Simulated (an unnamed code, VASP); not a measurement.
Two plane-wave programs on MgO

Contents of INCAR:

```
ALGO = Normal ; EDIFF = 1E-6
ENCUT = 520 ; ISIF = 2
ISMEAR = 0 ; LASPH = True
LCHARG = False ; LREAL = False
LWAVE = False ; NBANDS = 36
NELM = 60 ; PREC = Accurate
SIGMA = 0.05
```

KPOINTS

```
k-points
0
Gamma
  4 4 4
```

The input POSCAR:

```
MgO
1.0
    5.5230736673      0.0000000000      0.0000000000
    0.0000000000      5.5230736673      0.0000000000
    0.0000000000      0.0000000000      5.5230736673
Mg O
6 6
Direct
    0.2500000000      0.0000633792      0.5000000000
    0.0000000000      0.4999366208      0.2500000000
    0.5000000000      0.7500000000      0.0000000000
    0.7500000000      0.0000633792      0.5000000000
    0.0000000000      0.4999366208      0.7500000000
    0.5000000000      0.2500000000      0.0000000000
    0.2500000000      0.5072430363      0.0000000000
    0.5000000000     -0.0072430363      0.2500000000
    0.0000000000      0.7500000000      0.5000000000
    0.7500000000      0.5072430363      0.0000000000
    0.5000000000     -0.0072430363      0.7500000000
    0.0000000000      0.2500000000      0.5000000000
```

Input for the unnamed code:

```yaml
crystal:
  lattice:
    - [5.5230736673, 0.0, 0.0]
    - [0.0, 5.5230736673, 0.0]
    - [0.0, 0.0, 5.5230736673]
  atoms:
    - { symbol: Mg, position: [0.25, 6.33792e-05, 0.5] }
    - { symbol: Mg, position: [0.0, 0.4999366208, 0.25] }
    - { symbol: Mg, position: [0.5, 0.75, 0.0] }
    - { symbol: Mg, position: [0.75, 6.33792e-05, 0.5] }
    - { symbol: Mg, position: [0.0, 0.4999366208, 0.75] }
    - { symbol: Mg, position: [0.5, 0.25, 0.0] }
    - { symbol: O, position: [0.25, 0.5072430363, 0.0] }
    - { symbol: O, position: [0.5, -0.0072430363, 0.25] }
    - { symbol: O, position: [0.0, 0.75, 0.5] }
    - { symbol: O, position: [0.75, 0.5072430363, 0.0] }
    - { symbol: O, position: [0.5, -0.0072430363, 0.75] }
    - { symbol: O, position: [0.0, 0.25, 0.5] }
basis:
  ecutwfc: 520.0
kpoints:
  mp_grid: { grid: [4, 4, 4] }
hamiltonian:
  xc: lda
  pseudopotentials: { kind: paw, paw: { folder: soft_1 } }
scf:
  occupations: { method: gaussian, width: 0.05 }
output:
  forces: true
  stress: true
  eigenvalues: true
```

Change from the starting cell: mode 14 frozen in at -0.014 Å and mode 24 at +0.029 Å (largest displacements).

Alike in both runs: task single point; functional LDA; k mesh 4 × 4 × 4; occupations gaussian, width 0.05 eV; no spin polarisation.

|  | VASP | unnamed code |
| --- | --- | --- |
| version | VASP 6.6.1 | unnamed code |
| potentials or method | VASP PAW LDA potentials, release 64 (Mg, O), cutoff 520 eV | scalar-relativistic, plane waves, PAW |
| valence electrons in the cell | 48 | 96 |

The unnamed code gave:

```
gap on the k mesh at the Fermi level (eV) : 2.86
least direct gap on the mesh (eV)         : 2.86
pressure (GPa)                            : 0.0
rms of the force components (eV/Å)        : 0.188
```

Estimate VASP's values.

gap on the k mesh at the Fermi level (eV): 2.85; least direct gap on the mesh (eV): 2.85; pressure (GPa): -0.8; rms of the force components (eV/Å): 0.192.

LDA's correlation is that of Perdew and Zunger in VASP and of Perdew and Wang (1992) in the unnamed code. Atom by atom the forces differ by 0.005 eV/Å (rms over components). VASP's potentials hold 48 valence electrons a cell and the unnamed code's 96, so a difference there can come from the potentials and not from the codes.

Time and hardware:

- unnamed code: 7 s of wall time on 4 threads of an Arm Neoverse V1, started by `dft run input.yaml --threads 4 --pin off --max-ram 8192MiB --backend cpu --events-out ev --progress --plain --runs-dir out`.

Each run was timed once on a shared host, so it is rough. A run may also have computed things that aren't shown. The unnamed code was a development build. These times show the scale of the cost.
